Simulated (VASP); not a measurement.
Here is a VASP 6.6.1 calculation.

INCAR

```
PREC = Accurate ; ENCUT = 600
EDIFF = 1E-6 ; ISMEAR = 0
SIGMA = 0.05 ; LREAL = False
LASPH = True ; NELM = 150
ALGO = Fast ; ISIF = 4
LWAVE = False ; LCHARG = False
ISPIN = 2 ; MAGMOM = 7.6 -0.14
LORBIT = 11 ; LMAXMIX = 6
LDAU = True ; LDAUTYPE = 2
LDAUL = 3 -1 ; LDAUU = 4 0
LDAUJ = 0 0 ; LDAUPRINT = 1
GGA = PE ; IBRION = 2
NSW = 60 ; EDIFFG = -0.04
```

Contents of KPOINTS:

```
regular mesh
0
Gamma
  6 6 6
```

The input POSCAR:

```
CmP
1.0
    4.1910675071      0.0000000000      0.0000000000
   -2.0955337536      3.6295709301      0.0000000000
    0.0000000000      0.0000000000      3.7360973137
Cm P
1 1
Direct
    0.0000000000      0.0000000000      0.0000000000
    0.6666666667      0.3333333333      0.5000000000
```

Potentials or basis: VASP PAW PBE potentials, release 64 (Cm, P).

Launch:

```console
$ cat potpaw_PBE.64/Cm/POTCAR potpaw_PBE.64/P/POTCAR > POTCAR
$ mpirun -np 1 vasp_std > vasp.out
```

Problem. Estimate the net moment.

Solution. 7.06 μB per cell.

Problem. What does it give for the site moments?

Solution. Cm +6.92; P -0.10 μB.

The path:
```csv
step,energy change (eV),largest force (eV/Å),pressure (GPa),volume (Å³)
1,0.0000,0.0000,-6.98,56.83
2,-0.0001,0.0000,-6.99,56.83
```

Caveat: the magnetic or orbital state may not be the lowest; the U is typed as a test and isn't derived for this compound.

The PBE+U cell relaxation behind this (2 atoms in its input) needed 2 min on one MPI rank of Intel Xeon Platinum 8559C (Emerald Rapids). The host was shared with other jobs, which can slow a run.
